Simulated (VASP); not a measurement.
# SiO2: single point with PBE

SiO2:

```
Si O
1.0
     4.17730   -0.03481   -0.03481
    -0.03481    4.17730   -0.03481
    -0.02221   -0.02221    2.66520
Si O
2 4
Direct
  0.00000 0.00000 0.00000
  0.50000 0.50000 0.50000
  0.30590 0.30590 0.00000
  0.19410 0.80590 0.50000
  0.69410 0.69410 0.00000
  0.80590 0.19410 0.50000
```

| Quantity | Value |
| --- | --- |
| Program | VASP 6.6.1 |
| Task | single point |
| Functional | PBE |
| Potentials or basis | VASP PAW PBE potentials, release 64 (Si, O) |
| Cutoff | 520 eV |
| k mesh | 6 × 6 × 8 |
| Occupations | gaussian, width 0.02 eV |
| Spin | no spin polarisation |
| Dipole correction | no |
| Further INCAR settings | ALGO = Normal; EDIFF = 1e-06; NBANDS = 25 |

```json
{
  "Pressure": "11.7 GPa",
  "Largest force": "0.202 eV/Å",
  "Band gap on the k mesh": "5.60 eV"
}
```

Forces on the atoms (eV/Å):
```
Si   0.000  0.000  0.000
Si   0.000  0.000  0.000
O   -0.112 -0.112 -0.127
O    0.039 -0.039  0.000
O    0.112  0.112  0.127
O   -0.039  0.039  0.000
```

Stress tensor (GPa, compression positive):
```
11.00  5.49  4.42
 5.49 11.00  4.42
 4.42  4.42 13.10
```

Levels at points of the mesh, in eV from the valence-band top:
| k point | band 13 | band 14 | band 15 | band 16 | band 17 | band 18 | band 19 | band 20 |
| --- | --- | --- | --- | --- | --- | --- | --- | --- |
| (0.00, 0.00, 0.00) | -2.51 | -0.92 | -0.84 | 0.00 | 5.60 | 6.73 | 8.44 | 8.54 |
| (0.50, 0.00, 0.00) | -2.73 | -2.65 | -1.08 | -1.06 | 7.65 | 7.85 | 8.99 | 9.17 |
| (0.50, 0.50, 0.00) | -2.69 | -2.66 | -2.43 | -2.15 | 7.30 | 7.58 | 10.03 | 10.09 |
| (0.00, 0.00, 0.50) | -3.13 | -3.03 | -2.85 | -2.52 | 9.10 | 9.11 | 12.45 | 12.48 |
| (0.50, 0.00, 0.50) | -2.38 | -2.20 | -1.87 | -1.66 | 8.67 | 8.92 | 9.60 | 10.12 |
| (0.50, 0.50, 0.50) | -1.84 | -1.73 | -1.68 | -1.40 | 7.08 | 7.27 | 10.87 | 11.18 |

It took 38 s on 1 thread of AMD EPYC 9R45 96-Core Processor (Zen 5), on a shared host, peak memory 0.17 GiB.

Caveat: the cell stands under pressure. A k mesh can miss the band edges.
